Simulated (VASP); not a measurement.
Set up this calculation in VASP 6.6.1, as the native input.

| Item | Value |
| --- | --- |
| Task | single point |
| Functional | PBE |
| Dispersion | D3(BJ) |
| Potentials or basis | VASP PAW PBE potentials, release 64 (Zr_sv, Se, Hf_pv, Te) |
| Cutoff | 400 eV |
| k mesh | 9 × 9 × 1 |
| Occupations | gaussian, width 0.05 eV |
| Spin | no spin polarisation |
| Dipole correction | yes |
| Further INCAR settings | ALGO = Normal; EDIFF = 1e-06; NBANDS = 32; NELMDL = -8 |

The structure of HfZrTe2Se2 lies in POSCAR:

```
HfZrTe2Se2
1.0
    3.8100756912      0.0000000000      0.0000000000
   -1.9050378456      3.2996223389      0.0000000000
    0.0000000000      0.0000000000     24.3967317240
Zr Se Hf Te
1 2 1 2
Direct
    0.0000000000      0.0000000000      0.2497794802
    0.3333333333      0.6666666667      0.3151080246
    0.6666666667      0.3333333333      0.1844509359
    0.1666666667      0.6666666667      0.5477032327
    0.5000000000      1.3333333333      0.6237200907
    0.5000000000      1.3333333333      0.4716863746
```

This cell differs from its parent crystal: layers slid over each other.

These files were run (other wordings do the same):

INCAR

```
PREC     = Accurate       # precision mode
ENCUT    = 400            # plane-wave cutoff, eV
EDIFF    = 1E-6           # SCF threshold, eV
ISMEAR   = 0              # smearing method
SIGMA    = 0.05           # smearing width, eV
LREAL    = False          # projectors in reciprocal space
LASPH    = True           # aspherical terms in the spheres
NELM     = 120            # most SCF steps
ALGO     = Normal         # electronic algorithm
ISIF     = 2              # what is computed and relaxed
LWAVE    = False          # write WAVECAR
LCHARG   = False          # write CHGCAR
LDIPOL   = True         
IDIPOL   = 3            
DIPOL    = 0.5 0.5 0.399
GGA      = PE             # functional
IVDW     = 12             # dispersion correction
NBANDS   = 32             # bands
GGA_COMPAT= False        
NELMDL   = -8
```

KPOINTS

```
Automatic mesh
0
Gamma
  9 9 1
```

Potentials or basis: VASP PAW PBE potentials, release 64 (Zr_sv, Se, Hf_pv, Te).

The run is started by

```console
$ cat potpaw_PBE.64/Zr_sv/POTCAR potpaw_PBE.64/Se/POTCAR potpaw_PBE.64/Hf_pv/POTCAR potpaw_PBE.64/Te/POTCAR > POTCAR
$ mpirun -np 1 vasp_std > vasp.out
```

It gave:

```yaml
Largest_force: 0.257 eV/Å
Band_gap_on_the_k_mesh: 0.11 eV (least direct gap 0.53 eV)
Dispersion_energy_per_atom: -0.329 eV
```

Caveat: the cell differs from its parent crystal (layers slid over each other); spin-orbit coupling is left out, which moves the levels of the heavy elements.

Wall time 16 min on 1 thread of Intel Xeon 8259CL, with other jobs on the host, peak memory 0.57 GiB.
